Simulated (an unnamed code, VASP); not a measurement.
## One calculation of BAs, two programs

File INCAR:

```
ALGO = Normal ; DIPOL = 0.5 0.5 0.500
EDIFF = 1E-6 ; EDIFFG = -0.02
ENCUT = 520 ; GGA = PS
IBRION = 2 ; IDIPOL = 3
ISIF = 2 ; ISMEAR = 0
KPAR = 4 ; LASPH = True
LCHARG = False ; LDIPOL = True
LREAL = False ; LWAVE = False
NELM = 100 ; NSW = 80
PREC = Accurate ; SIGMA = 0.05
```

KPOINTS

```
k-points
0
Gamma
  8 6 1
```

Contents of POSCAR:

```
BAs
1.0
    3.3713973117      0.0000000000      0.0000000000
    0.0000000000      4.7678758024      0.0000000000
    0.0000000000      0.0000000000     25.1141919351
B As
7 7
Direct
    0.5000000000      0.5000000000      0.2986359274
    0.0000000000      0.0000000000      0.3657572849
    0.5000000000      0.5000000000      0.4328786425
    0.0000000000      0.0000000000      0.5000000000
    0.5000000000      0.5000000000      0.5671213575
    0.0000000000      0.0000000000      0.6342427151
    0.5000000000      0.5000000000      0.7013640726
    0.0000000000      0.2500000000      0.2986359274
    0.5000000000      0.7500000000      0.3657572849
    0.0000000000      0.2500000000      0.4328786425
    0.5000000000      0.7500000000      0.5000000000
    0.0000000000      0.2500000000      0.5671213575
    0.5000000000      0.7500000000      0.6342427151
    0.0000000000      0.2500000000      0.7013640726
```

Input for the unnamed code:

```yaml
crystal:
  lattice:
    - [3.3713973117, 0.0, 0.0]
    - [0.0, 4.7678758024, 0.0]
    - [0.0, 0.0, 25.1141919351]
  atoms:
    - { symbol: B, position: [0.5, 0.5, 0.2986359274] }
    - { symbol: As, position: [0.0, 0.25, 0.2986359274] }
    - { symbol: B, position: [0.0, 0.0, 0.3657572849] }
    - { symbol: As, position: [0.5, 0.75, 0.3657572849] }
    - { symbol: B, position: [0.5, 0.5, 0.4328786425] }
    - { symbol: As, position: [0.0, 0.25, 0.4328786425] }
    - { symbol: B, position: [0.0, 0.0, 0.5] }
    - { symbol: As, position: [0.5, 0.75, 0.5] }
    - { symbol: B, position: [0.5, 0.5, 0.5671213575] }
    - { symbol: As, position: [0.0, 0.25, 0.5671213575] }
    - { symbol: B, position: [0.0, 0.0, 0.6342427151] }
    - { symbol: As, position: [0.5, 0.75, 0.6342427151] }
    - { symbol: B, position: [0.5, 0.5, 0.7013640726] }
    - { symbol: As, position: [0.0, 0.25, 0.7013640726] }
basis:
  ecutwfc: 420
kpoints:
  mp_grid: { grid: [8, 6, 1] }
hamiltonian:
  xc: pbesol
scf:
  occupations: { method: gaussian, width: 0.05 }
output:
  forces: true
  eigenvalues: true
relax:
  adjacent_minimum: "off"
  f_tol: 0.02
  max_steps: 60
efield:
  axis: 3
  dipole_correction: true
  ramp_width: 0.04
```

Alike in both runs: task relaxation of the atoms; functional PBEsol; k mesh 8 × 6 × 1; occupations gaussian, width 0.05 eV; no spin polarisation.

|  | VASP | unnamed code |
| --- | --- | --- |
| version | VASP 6.6.1 | unnamed code |
| potentials or method | VASP PAW PBE potentials, release 64 (B, As) | scalar-relativistic, plane waves, PAW |
| plane-wave cutoff (eV) | 520 | 420 |
| valence electrons in the cell | 56 | 126 |

|  | VASP | unnamed code | unnamed code less VASP |
| --- | --- | --- | --- |
| gap on the k mesh at the Fermi level, each at its own relaxed structure (eV) | 0.04 | 0.07 | +0.025 |

VASP's potentials were made for PBE, not for PBEsol. VASP's potentials hold 56 valence electrons a cell and the unnamed code's 126, so a difference there can come from the potentials and not from the codes.

How long it took:

|  | unnamed code | VASP |
| --- | --- | --- |
| wall time | 6.4 min | not given |
| run on | 1 thread | 4 cores (one MPI rank each) |
| processor | AMD EPYC 7R43 (Zen 3) | Intel Xeon Platinum 8259CL (Skylake/Cascade Lake) |
| launch command | `dft run input.yaml --threads 1 --pin off --max-ram 2560MiB --backend cpu --events-out ev --progress --plain --runs-dir out` | `mpirun -np 4 vasp_std > vasp.out` |

Each run was timed once on a host shared with other jobs, which can slow it. The unnamed code's time covers its whole relaxation, of 6 steps. The unnamed code was a development build. These times show the scale of the cost.
